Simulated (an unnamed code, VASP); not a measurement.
**In3Se in VASP and in the unnamed code**

```
In Se
1.0
     4.52404    0.00000    0.00000
     0.00000    4.52404    0.00000
     0.00000    0.00000    4.43447
In Se
3 1
Direct
  0.00000 0.50000 0.50000
  0.50000 0.00000 0.50000
  0.50000 0.50000 0.00000
  0.00000 0.00000 0.00000
```

Alike in both runs: task single point; functional PBEsol; dispersion D3(BJ); k mesh 10 × 10 × 10; occupations gaussian, width 0.15 eV; no spin polarisation.

```csv
,VASP,unnamed code
version,VASP 6.6.1,unnamed code
potentials or method,"VASP PAW PBE potentials, release 64 (In_d, Se)","scalar-relativistic, plane waves, PAW"
plane-wave cutoff (eV),520,420
valence electrons in the cell,45,55
```

|  | VASP | unnamed code | unnamed code less VASP |
| --- | --- | --- | --- |
| gap on the k mesh at the Fermi level (eV) | none | none | - |
| pressure (GPa) | 3.6 | 3.6 | -0.02 |

VASP's potentials were made for PBE, not for PBEsol, and the unnamed code warns of the same on its side. A gap of «none» marks a metal or a gap that the smearing closes. VASP's potentials hold 45 valence electrons a cell and the unnamed code's 55, so a difference there can come from the potentials and not from the codes.

Cost of the runs:

- unnamed code: 5.3 s of wall time on 2 threads of an Intel Xeon 6975P-C (Granite Rapids), started by `dft run input.yaml --threads 2 --pin off --max-ram 4096MiB --backend cpu --events-out ev --progress --plain --runs-dir out`.

Each run was timed once on a host shared with other jobs, which can slow it. A run may also have computed things that aren't shown. The unnamed code was a development build.
